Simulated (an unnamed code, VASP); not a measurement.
## BeCr3: VASP beside the unnamed code

```xyz
4
Lattice="3.4867 0.0000 0.0000 0.0000 3.4867 0.0000 0.0000 0.0000 3.4867" Properties=species:S:1:pos:R:3 pbc="T T T"
Be    0.0000    0.0000    0.0000
Cr    0.0000    1.7433    1.7433
Cr    1.7433    0.0000    1.7433
Cr    1.7433    1.7433    0.0000
```

Alike in both runs: functional r2SCAN; k mesh 6 × 6 × 6; occupations gaussian, width 0.1 eV; no spin polarisation.

The unnamed code relaxed the structure, and its values are those at the end. VASP's run is a single point on that final structure, the one shown.

|  | VASP | unnamed code |
| --- | --- | --- |
| version | VASP 6.6.1 | unnamed code |
| potentials or method | VASP PAW PBE potentials, release 64 (Be, Cr_pv) | scalar-relativistic, plane waves, PAW |
| plane-wave cutoff (eV) | 520 | 500 |
| valence electrons in the cell | 38 | 44 |

```csv
,VASP,unnamed code,unnamed code less VASP
gap on the k mesh at the Fermi level (eV),none,none,-
pressure (GPa),0.6,0.0,-0.53
```

VASP's potentials were made for PBE, not for r2SCAN. A gap of «none» marks a metal or a gap that the smearing closes. With one functional, cell and mesh, what is left measures potentials, basis and numerics. VASP's potentials hold 38 valence electrons a cell and the unnamed code's 44, so a difference there can come from the potentials and not from the codes.

Run times:

|  | VASP | unnamed code |
| --- | --- | --- |
| wall time | not given | 18 s |
| run on | 1 core | 1 thread |
| processor | Intel Xeon 6975P-C (Granite Rapids) | Arm Neoverse V1 |
| launch command | `mpirun -np 1 vasp_std > vasp.out` | `dft run input.yaml --threads 1 --pin off --max-ram 2560MiB --backend cpu --events-out ev --progress --plain --runs-dir out` |

Each time is that of a single run on a shared host, so it is rough. The unnamed code's time covers its whole relaxation, of 4 steps. The unnamed code was a development build. These times show the scale of the cost.
